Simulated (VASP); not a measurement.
A run of VASP 6.6.1 is set up as follows.

INCAR

```
SYSTEM = Al4B3P
PREC = Accurate ; ENCUT = 500
EDIFF = 1E-7 ; ISMEAR = 0
SIGMA = 0.2 ; LREAL = .False.
LASPH = .True. ; NELM = 120
ALGO = Normal ; ISIF = 3
LWAVE = .False. ; LCHARG = .False.
GGA = PE ; IBRION = 2
NSW = 36 ; EDIFFG = -0.08
GGA_COMPAT = .False. ; NELMIN = 4
```

File KPOINTS:

```
regular mesh
0
Gamma
  6 6 2
  0 0 0
```

The input POSCAR:

```
Al4B3P
1.0
    3.1000000000      0.0000000000      0.0000000000
   -1.5500000000      2.6846787500      0.0000000000
    0.0000000000      0.0000000000     12.0000000000
Al B P
4 3 1
Direct
    0.0000000000      0.0000000000      0.2740000000
    0.6666666700      0.3333333300      0.4860000000
    0.0000000000      0.0000000000      0.0000000000
    0.3333333300      0.6666666700      0.7750000000
    0.3333333300      0.6666666700      0.3800000000
    0.3333333300      0.6666666700      0.1370000000
    0.6666666700      0.3333333300      0.1370000000
    0.0000000000      0.0000000000      0.6300000000
```

Potentials or basis: VASP PAW PBE potentials, release 64 (Al, B, P).

Command:

```console
$ cat potpaw_PBE.64/Al/POTCAR potpaw_PBE.64/B/POTCAR potpaw_PBE.64/P/POTCAR > POTCAR
$ mpirun -np 1 vasp_std > vasp.out
```

(1) Estimate the relaxed volume.

(2) Estimate the relaxed cell.

(3) Predict the band gap on the k mesh.

(4) Estimate the space group after relaxing (to 0.1 Å).

## Answers

(1) 12.13 Å³/atom.

(2) a = 3.105 Å, b = 3.105 Å, c = 11.625 Å, α = 90.00°, β = 90.00°, γ = 120.00°.

(3) zero (bands 13 and 14 overlap by 3.99 eV).

(4) P3m1 (No. 156).

Caveat: the k points lie up to 0.39 Å⁻¹ apart in the final cell, too coarse for converged energies and pressures of a metal.

Cost: the PBE cell relaxation behind this (8 atoms in its input) took 5.8 min on one MPI rank of Intel Xeon 8481C. The host was shared, so the time is rough.
